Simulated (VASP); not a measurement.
# ScGa5S (Cmmm) in VASP: relaxation of cell and atoms with PBE

Aim: the relaxation of cell and atoms of ScGa5S with PBE.

Everything below comes from runs of VASP 6.6.1. Logs are shortened: lines on timing, memory, paths and dates and some standing lists are left out, and cuts for length are marked.

**1. The cell of the first run**

Symmetry: Cmmm, No. 65, orthorhombic system. The conventional cell has a = 6.583 Å, b = 7.060 Å, c = 5.937 Å, α = 90.00°, β = 90.00°, γ = 90.00°. Sc (site symmetry mmm) has 14 Ga at 2.97 to 3.83 Å and 4 S at 3.29 to 3.53 Å within 3.9 Å. Ga (site symmetry mmm) has 6 Ga at 2.09 to 2.41 Å within 2.8 Å. Ga (site symmetry 2/m) has 2 Ga at 1.68 Å within 2.2 Å. Within 2.2 Å of Ga (site symmetry m2m) lie 3 Ga at 1.68 to 2.09 Å. S (site symmetry mmm) has 4 Sc at 3.29 to 3.53 Å and 28 Ga at 3.30 to 4.90 Å and 4 S at 4.83 Å within 4.9 Å.

The cell was generated, and may not be a known phase.

**2. Relaxation of cell and atoms, PBE**

Input file INCAR:

```
PREC = Accurate
ENCUT = 600
EDIFF = 1E-7
ISMEAR = 0
SIGMA = 0.2
LREAL = F
LASPH = T
NELM = 100
ALGO = Normal
ISIF = 3
LWAVE = F
LCHARG = F
GGA = PE
IBRION = 2
NSW = 36
EDIFFG = -0.08
```

Input file KPOINTS:

```
regular mesh
0
Gamma
  4 4 3
```

Input file POSCAR:

```
ScGa5S
1.0
    3.2912572000     -3.5299386700      0.0000000000
    3.2912572000      3.5299386700      0.0000000000
    0.0000000000      0.0000000000      5.9367385700
Sc Ga S
1 5 1
Direct
    0.5000000000      0.5000000000      0.5000000000
    0.5000000000      0.5000000000      0.0000000000
    0.0000000000      0.5000000000      0.0000000000
    0.5000000000      0.0000000000      0.0000000000
    0.7955496800      0.2044503200      0.0000000000
    0.2044503200      0.7955496800      0.0000000000
    0.0000000000      0.0000000000      0.5000000000
```

Potentials or basis: VASP PAW PBE potentials, release 64 (Sc_sv, Ga_d, S).

The run is started by

```
$ cat potpaw_PBE.64/Sc_sv/POTCAR potpaw_PBE.64/Ga_d/POTCAR potpaw_PBE.64/S/POTCAR > POTCAR
$ mpirun -np 1 vasp_std > vasp.out
```

OUTCAR:

```text
PREC = Accurate
   ENCUT = 600
   EDIFF = 1E-7
   ISMEAR = 0
   LREAL = F
   LASPH = T
   NELM = 100
   ISIF = 3
   GGA = PE
   IBRION = 2
   NSW = 36
   EDIFFG = -0.08

 ion  position               nearest neighbor table
   1  0.500  0.500  0.500-   2 2.97   2 2.97
   2  0.500  0.500  0.000-   5 2.09   6 2.09   3 2.41   4 2.41   4 2.41   3 2.41   1 2.97   1 2.97

   3  0.000  0.500  0.000-   5 1.68   6 1.68   2 2.41   2 2.41
   4  0.500  0.000  0.000-   5 1.68   6 1.68   2 2.41   2 2.41
   5  0.796  0.204  0.000-   3 1.68   4 1.68   2 2.09   6 2.89
   6  0.204  0.796  0.000-   3 1.68   4 1.68   2 2.09   5 2.89
   7  0.000  0.000  0.500-

  LATTYP: Found a base centered orthorhombic cell.
 ALAT       =     6.5825144000
 B/A-ratio  =     1.0725198474
 C/A-ratio  =     0.9018952651

  Lattice vectors:

 A1 = (   3.2912572000,  -3.5299386700,   0.0000000000)
 A2 = (   3.2912572000,   3.5299386700,   0.0000000000)
 A3 = (   0.0000000000,   0.0000000000,   5.9367385700)

Analysis of symmetry for initial positions (statically):
=====================================================================
 Subroutine PRICEL returns:
 Original cell was already a primitive cell.

 Routine SETGRP: Setting up the symmetry group for a
 base centered orthorhombic supercell.

 Subroutine GETGRP returns: Found  8 space group operations
 (whereof  8 operations were pure point group operations)
 out of a pool of  8 trial point group operations.

The static configuration has the point symmetry D_2h.

Analysis of symmetry for dynamics (positions and initial velocities):
=====================================================================
 Subroutine PRICEL returns:
 Original cell was already a primitive cell.

 Routine SETGRP: Setting up the symmetry group for a
 base centered orthorhombic supercell.

 Subroutine GETGRP returns: Found  8 space group operations
 (whereof  8 operations were pure point group operations)
 out of a pool of  8 trial point group operations.

The dynamic configuration has the point symmetry D_2h.

 Subroutine INISYM returns: Found  8 space group operations
 (whereof  8 operations are pure point group operations),
 and found     1 'primitive' translations

----------------------------------------------------------------------------------------

                                     Primitive cell

  volume of cell :     137.9453

  direct lattice vectors                    reciprocal lattice vectors
     3.291257200 -3.529938670  0.000000000     0.151917632 -0.141645520  0.000000000
     3.291257200  3.529938670  0.000000000     0.151917632  0.141645520  0.000000000
     0.000000000  0.000000000  5.936738570     0.000000000  0.000000000  0.168442654

  length of vectors
     4.826265738  4.826265738  5.936738570     0.207707536  0.207707536  0.168442654

  position of ions in fractional coordinates (direct lattice)
     0.500000000  0.500000000  0.500000000
     0.500000000  0.500000000  0.000000000
     0.000000000  0.500000000  0.000000000
     0.500000000  0.000000000  0.000000000
     0.795549680  0.204450320  0.000000000
     0.204450320  0.795549680  0.000000000
     0.000000000  0.000000000  0.500000000

  ion indices of the primitive-cell ions
   primitive index   ion index
                 1           1
                 2           2
                 3           3
                 4           4
                 5           5
                 6           6
                 7           7

----------------------------------------------------------------------------------------

 KPOINTS: regular mesh

Automatic generation of k-mesh.
 Grid dimensions read from file:
 generate k-points for:    4    4    3

 Generating k-lattice:

  Cartesian coordinates                     Fractional coordinates (reciprocal lattice)
     0.037979408 -0.035411380  0.000000000     0.250000000  0.000000000  0.000000000
     0.037979408  0.035411380  0.000000000     0.000000000  0.250000000  0.000000000
     0.000000000  0.000000000  0.056147551     0.000000000  0.000000000  0.333333333

  Length of vectors
     0.051926884  0.051926884  0.056147551

  Shift w.r.t. Gamma in fractional coordinates (k-lattice)
     0.000000000  0.000000000  0.000000000

 Subroutine IBZKPT returns following result:
 ===========================================

 Found     14 irreducible k-points:

 Following reciprocal coordinates:
            Coordinates               Weight
  0.000000  0.000000  0.000000      1.000000
  0.250000  0.000000  0.000000      4.000000
  0.500000  0.000000  0.000000      2.000000
  0.250000  0.250000  0.000000      2.000000
  0.500000  0.250000  0.000000      4.000000
 -0.250000  0.250000  0.000000      2.000000
  0.500000  0.500000  0.000000      1.000000
  0.000000  0.000000  0.333333      2.000000
  0.250000  0.000000  0.333333      8.000000
  0.500000  0.000000  0.333333      4.000000
  0.250000  0.250000  0.333333      4.000000
  0.500000  0.250000  0.333333      8.000000
 -0.250000  0.250000  0.333333      4.000000
  0.500000  0.500000  0.333333      2.000000
   k-points           NKPTS =     14   k-points in BZ     NKDIM =     14   number of bands    NBANDS=     49
   number of dos      NEDOS =    301   number of ions     NIONS =      7
   total plane-waves  NPLWV =  76800
   dimension x,y,z NGX =    40 NGY =   40 NGZ =   48
   dimension x,y,z NGXF=    80 NGYF=   80 NGZF=   96
   ions per type =               1   5   1
   NGX,Y,Z   is equivalent  to a cutoff of  13.78, 13.78, 13.44 a.u.
   NGXF,Y,Z  is equivalent  to a cutoff of  27.56, 27.56, 26.88 a.u.
 SYSTEM =  unknown system
   PREC   = accura    normal or accurate (medium, high low for compatibility)
   ISTART =      0    job   : 0-new  1-cont  2-samecut
   ICHARG =      2    charge: 1-file 2-atom 10-const
   ISPIN  =      1    spin polarized calculation?
   LNONCOLLINEAR =      F non collinear calculations
   LSORBIT =      F    spin-orbit coupling
   LASPH  =      T    aspherical Exc in radial PAW
   ENCUT  =  600.0 eV  44.10 Ry    6.64 a.u.   9.64  9.64 11.86*2*pi/ulx,y,z
   NELM   =    100;   NELMIN=  2; NELMDL= -5     # of ELM steps
   EDIFF  = 0.1E-06   stopping-criterion for ELM
   LREAL  =      F    real-space projection
   EDIFFG = -.8E-01   stopping-criterion for IOM
   NSW    =     36    number of steps for IOM
   IBRION =      2    ionic relax: 0-MD 1-quasi-New 2-CG
   NFREE  =      1    steps in history (QN), initial steepest desc. (CG)
   ISIF   =      3    stress and relaxation
   ISYM   =      2    0-nonsym 1-usesym 2-fastsym
   POTIM  = 0.5000    time-step for ionic-motion
   TEBEG  =    0.0;   TEEND  =   0.0 temperature during run
   PSTRESS=    0.0 pullay stress
   NELECT =      82.0000    total number of electrons
   NUPDOWN=      -1.0000    fix difference up-down
   EMIN   =  10.00;   EMAX   =-10.00  energy-range for DOS
   EFERMI =   0.00;   METHOD = LEGACY
   ISMEAR =     0;   SIGMA  =   0.20  broadening in eV -4-tet -1-fermi 0-gaus
   EFERMI_NEDOS =   21; number of points for ismear=-14 and -15
   IALGO  =     38    algorithm
   IMIX   =      4    mixing-type and parameters
     AMIX     =   0.40;   BMIX     =  1.00
     AMIX_MAG =   1.60;   BMIX_MAG =  1.00
  volume/ion in A,a.u.               =      19.71       132.99
  Fermi-wavevector in a.u.,A,eV,Ry     =   1.376503  2.601213 25.779780  1.894760
  Thomas-Fermi vector in A             =   2.501742
   LORBIT       =      0    0 simple, 1 ext, 2 COOP (PROOUT), +10 PAW based schemes
   GGA     = PE    functional components
   LHFCALC =     F    Hartree Fock is set to
   AEXX    =    0.0000 exact exchange contribution
   IVDW    =     0    specifies the selected vdW correction
   LEPSILON=     F    determine dielectric tensor
   LRPA    =     F    only Hartree local field effects (RPA)
 conjugate gradient relaxation of ions
 non-spin polarized calculation
 Gauss-broadening in eV      SIGMA  =   0.20
  energy-cutoff  :      600.00
  volume of cell :      137.95
 maximum number of plane-waves:      4628
 NGX is ok and might be reduce to    40

--------------------------------------- Ionic step        1  -------------------------------------------

 number of electron      81.9999991 magnetization

 Free energy of the ion-electron system (eV)
  ---------------------------------------------------
  ext. energy  EPLUGINS =         0.00000000
  ---------------------------------------------------
  free energy    TOTEN  =         3.60846089 eV

  energy without entropy =        3.70361056  energy(sigma->0) =        3.65603572

 E-fermi :   4.9111     XC(G=0): -10.1604

 val. band max:        4.8727403627   @ k =  -0.2500   0.2500   0.0000
 cond. band min:       4.9941914523   @ k =  -0.2500   0.2500   0.0000
 fundamental gap:      0.1214510896
 Fermi energy:         4.9111059648

 k-point     1 :       0.0000    0.0000    0.0000
  band No.  band energies     occupation
      1     -46.3881      2.00000
      2     -25.0318      2.00000
      3     -25.0085      2.00000
      4     -24.8392      2.00000
      5     -15.5186      2.00000
      6     -14.0951      2.00000
[... 755 lines left out ...]
  energy  without entropy=        3.7036105588  energy(sigma->0) =        3.65603572

--------------------------------------- Ionic step        2  -------------------------------------------

 number of electron      82.0000290 magnetization

 E-fermi :  -0.1145     XC(G=0):  -6.3528

 val. band max:       -0.1360605271   @ k =   0.5000   0.2500   0.3333
 cond. band min:      -0.1075316360   @ k =   0.5000   0.2500   0.0000
 fundamental gap:      0.0285288911
 Fermi energy:        -0.1144564073

 k-point     1 :       0.0000    0.0000    0.0000
  band No.  band energies     occupation
      1     -51.3575      2.00000
      2     -30.3385      2.00000
      3     -30.1086      2.00000
      4     -29.8319      2.00000
      5     -17.5651      2.00000
      6     -16.8690      2.00000
[... 792 lines left out ...]
  FREE ENERGIE OF THE ION-ELECTRON SYSTEM (eV)
  ---------------------------------------------------
  free  energy   TOTEN  =       -21.1245108252 eV

  energy  without entropy=      -20.9660710782  energy(sigma->0) =      -21.04529095

[... ionic steps 4 to 13 ...]

--------------------------------------- Ionic step       14  -------------------------------------------

 number of electron      82.0000058 magnetization

------------------------ aborting loop because EDIFF is reached ----------------------------------------

  FORCE on cell =-STRESS in cart. coord.  units (eV):
  Direction    XX          YY          ZZ          XY          YZ          ZX
  --------------------------------------------------------------------------------------
  -------------------------------------------------------------------------------------
  Total       -0.3186410     -0.9970180     -0.2004511      0.0000000      0.0000000      0.0000000
  in kB       -2.6661314     -8.3422436     -1.6772134      0.0000000      0.0000000      0.0000000
  external PRESSURE =      -4.2285294 kB  Pullay stress =       0.0000000 kB
[... 67 lines left out ...]
  energy  without entropy=      -22.0700189164  energy(sigma->0) =      -22.14186361

--------------------------------------- Ionic step       16  -------------------------------------------

 number of electron      82.0000101 magnetization

 Free energy of the ion-electron system (eV)
  ---------------------------------------------------
  ext. energy  EPLUGINS =         0.00000000
  ---------------------------------------------------
  free energy    TOTEN  =       -22.22965604 eV

  energy without entropy =      -22.08898948  energy(sigma->0) =      -22.15932276

 E-fermi :   2.9381     XC(G=0):  -8.8850

 val. band max:        2.8549752706   @ k =   0.5000   0.5000   0.0000
 cond. band min:       2.9560199493   @ k =   0.2500   0.2500   0.0000
 fundamental gap:      0.1010446787
 Fermi energy:         2.9380810463

 k-point     1 :       0.0000    0.0000    0.0000
  band No.  band energies     occupation
      1     -48.0359      2.00000
      2     -26.8085      2.00000
      3     -26.7689      2.00000
      4     -26.3739      2.00000
      5     -12.7405      2.00000
      6     -12.4618      2.00000
[... 751 lines left out ...]
  FREE ENERGIE OF THE ION-ELECTRON SYSTEM (eV)
  ---------------------------------------------------
  free  energy   TOTEN  =       -22.2296560430 eV

  energy  without entropy=      -22.0889894804  energy(sigma->0) =      -22.15932276

 reached required accuracy - stopping structural energy minimisation
```

Wall time 18 min (1 thread of Intel Xeon 6975P-C (Granite Rapids), shared host); peak memory 0.33 GiB.

What came out:

| Property | Result |
| --- | --- |
| Free energy | -22.2297 eV |
| Relaxed volume | 26.97 Å³/atom |
| Relaxed cell | a = 6.089 Å, b = 6.089 Å, c = 5.365 Å, α = 90.00°, β = 90.00°, γ = 71.65° |
| Space group after relaxing (to 0.1 Å) | Cmmm (No. 65) |
| Energy gained by relaxing | 3691.2 meV/atom |
| Ionic steps | 16 |
| Pressure after relaxing | 0.0 GPa |
| Largest force after relaxing | 0.049 eV/Å |
| Band gap on the k mesh | zero (bands 41 and 42 overlap by 0.30 eV) |

Forces on the atoms (eV/Å):
```
Sc   0.000  0.000  0.000
Ga   0.000  0.000  0.000
Ga   0.000  0.000  0.000
Ga   0.000  0.000  0.000
Ga   0.000  0.049  0.000
Ga   0.000 -0.049  0.000
S    0.000  0.000  0.000
```

The path:
| step | energy change (eV) | largest force (eV/Å) | pressure (GPa) | volume (Å³) |
| --- | --- | --- | --- | --- |
| 1 | 0.0000 | 14.6590 | 78.63 | 137.95 |
| 2 | -4.9137 | 18.2379 | -19.23 | 361.22 |
| 3 | -24.7330 | 1.6238 | -4.55 | 237.98 |
| 4 | -24.9165 | 1.3085 | -4.36 | 232.90 |
| 5 | -25.3053 | 0.6173 | -2.06 | 205.13 |
| 6 | -25.3326 | 0.1325 | -2.82 | 211.28 |
| 7 | -25.3329 | 0.2497 | -2.65 | 209.74 |
| 8 | -25.6781 | 0.1272 | -1.24 | 196.95 |
| 9 | -25.7745 | 0.4525 | 0.14 | 188.71 |
| 10 | -25.7775 | 0.5354 | 0.49 | 186.90 |
| 11 | -25.8030 | 0.0737 | 0.28 | 187.78 |
| 12 | -25.8042 | 0.0407 | 0.23 | 188.03 |
| 13 | -25.8112 | 0.0006 | -0.02 | 189.31 |
| 14 | -25.8160 | 0.0630 | -0.42 | 191.48 |
| 15 | -25.8222 | 0.0709 | -0.34 | 190.82 |
| 16 | -25.8381 | 0.0490 | -0.02 | 188.77 |

Final structure:
```xyz
7
Lattice="4.9367 -3.5635 0.0000 4.9367 3.5635 0.0000 0.0000 0.0000 5.3652" Properties=species:S:1:pos:R:3 pbc="T T T"
Sc    4.9367    0.0000    2.6826
Ga    4.9367    0.0000    0.0000
Ga    2.4684    1.7818    0.0000
Ga    7.4051    1.7818    0.0000
Ga    4.9367   -2.3987    0.0000
Ga    4.9367    2.3987    0.0000
S     4.9367    3.5635    2.6826
```

Levels at points of the mesh, in eV from the Fermi level:
```csv
k point,band 38,band 39,band 40,band 41,band 42,band 43,band 44,band 45
"(0.00, 0.00, 0.00)",-2.39,-1.77,-0.58,-0.52,-0.10,0.48,0.48,0.63
"(0.50, 0.00, 0.00)",-1.74,-1.15,-0.92,0.11,0.28,0.48,0.66,0.90
"(0.50, 0.50, 0.00)",-0.95,-0.85,-0.58,-0.28,-0.08,0.13,0.48,0.89
```

Caveat: the volume moved by over 15 % at a fixed basis, so the end points are rough; the relaxation stopped at a loose force limit of 0.08 eV/Å, so its end isn't a converged minimum.

The gap in the log of VASP goes by the Fermi energy; the results here count the filled bands.